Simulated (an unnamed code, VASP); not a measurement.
**MoS2 in VASP and in the unnamed code**

File INCAR:

```
ALGO = Normal ; EDIFF = 1E-6
ENCUT = 500 ; GGA = PE
GGA_COMPAT = F ; ISIF = 2
ISMEAR = 0 ; LASPH = T
LCHARG = F ; LREAL = F
LWAVE = F ; NBANDS = 35
NELM = 120 ; PREC = Accurate
SIGMA = 0.05
```

The input KPOINTS:

```
k-points
0
Gamma
  10 10 2
```

File POSCAR:

```
MoS2
1.0
   -3.1855822414      0.0000000000      0.0000000000
   -1.5927911207     -2.7587951469      0.0000000000
   -3.1857415205     -1.8392887244     14.5104568311
Mo S
2 4
Direct
    0.1666583333      0.1666583333      0.2500000000
    0.1666416667      0.1666416667      0.7500000000
   -0.0948981908     -0.0948981908      0.6423151704
    0.5717851426      0.5717851426      0.1423151704
   -0.2384851426     -0.2384851426      0.8576848296
    0.4281981908      0.4281981908      0.3576848296
```

Input for the unnamed code:

```yaml
crystal:
  lattice:
    - [-3.1855822414, 0.0, 0.0]
    - [-1.5927911207, -2.7587951469, 0.0]
    - [-3.1857415205, -1.8392887244, 14.5104568311]
  atoms:
    - { symbol: Mo, position: [0.1666583333, 0.1666583333, 0.25] }
    - { symbol: Mo, position: [0.1666416667, 0.1666416667, 0.75] }
    - { symbol: S, position: [-0.0948981908, -0.0948981908, 0.6423151704] }
    - { symbol: S, position: [0.5717851426, 0.5717851426, 0.1423151704] }
    - { symbol: S, position: [-0.2384851426, -0.2384851426, 0.8576848296] }
    - { symbol: S, position: [0.4281981908, 0.4281981908, 0.3576848296] }
basis:
  ecutwfc: 420
kpoints:
  mp_grid: { grid: [10, 10, 2] }
hamiltonian:
  xc: pbe
scf:
  occupations: { method: gaussian, width: 0.05 }
output:
  forces: true
  stress: true
  eigenvalues: true
```

Alike in both runs: task single point; functional PBE; k mesh 10 × 10 × 2; occupations gaussian, width 0.05 eV; no spin polarisation.

|  | VASP | unnamed code |
| --- | --- | --- |
| version | VASP 6.6.1 | unnamed code |
| potentials or method | VASP PAW PBE potentials, release 64 (Mo_sv, S) | scalar-relativistic, plane waves, PAW |
| plane-wave cutoff (eV) | 500 | 420 |
| valence electrons in the cell | 52 | 52 |

VASP gave:

```
gap on the k mesh at the Fermi level (eV)                     : 1.54
least direct gap on the mesh (eV)                             : 1.91
pressure (GPa)                                                : -0.1
traceless stress, the component that is largest in VASP (GPa) : 0.05
rms of the force components (eV/Å)                            : 0.010
```

Task: What did the unnamed code give for the same quantities?

Result: gap on the k mesh at the Fermi level (eV): 1.53; least direct gap on the mesh (eV): 1.91; pressure (GPa): 0.0; traceless stress, the component that is largest in VASP (GPa): 0.09; rms of the force components (eV/Å): 0.005.

Atom by atom the forces differ by 0.006 eV/Å (rms over components).

Time and hardware:

- unnamed code: 4.4 s of wall time on 2 threads of a virtual AMD Turin (Zen 5), started by `dft run input.yaml --threads 2 --pin off --max-ram 5120MiB --backend cpu --events-out ev --progress --plain --runs-dir out`.

Each time is that of a single run on a shared host, so it is rough. A time includes anything else that the run computed. The unnamed code was a development build.
